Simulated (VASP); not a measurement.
Runs of VASP 6.6.1 on CdS. The structure is that of space group F-43m (No. 216), or close to it. The cells are those of the table. 

```tsv
task	cell	gap on the mesh (eV)	pressure (GPa)
single point	a = 4.083 Å, angles 60.0°, 2 atoms	1.21	5.4
single point	a = 4.249 Å, angles 60.0°, 2 atoms	(b)	(c)
single point	a = 4.004 Å, angles 60.0°, 2 atoms	1.34	10.5
relaxation of cell and atoms	relaxed to -2 GPa from a = 4.125 Å, angles 60.0°, 2 atoms	(a)	-2.0
relaxation of cell and atoms	relaxed to 5 GPa from a = 4.125 Å, angles 60.0°, 2 atoms	1.20	5.0
```

Alike in all rows: level PBE; potentials or basis VASP PAW PBE potentials, release 64 (Cd, S); no spin polarisation; k mesh 6 × 6 × 6; cutoff (eV) 500; smearing gaussian 0.01 eV.

Q: Fill in the values left out.

A: (a) 0.94; (b) 0.95; (c) -1.8.

Caveats: the cell stands under pressure (at least some runs); the cell is relaxed towards a set pressure, so the run minimises the enthalpy, not the energy (at least some runs).

A k mesh can miss the band edges, and the runs leave out spin-orbit coupling on Cd.

Wall times with 2 atoms in the input: PBE single point (3 runs), 7.2 to 20 s each; PBE cell relaxation (2 runs), 29 to 33 s each. They ran on one MPI rank of Intel Xeon (Emerald Rapids) or Intel Xeon 8481C. This isn't a like-for-like benchmark. The hosts were shared with other jobs, which can slow a run.
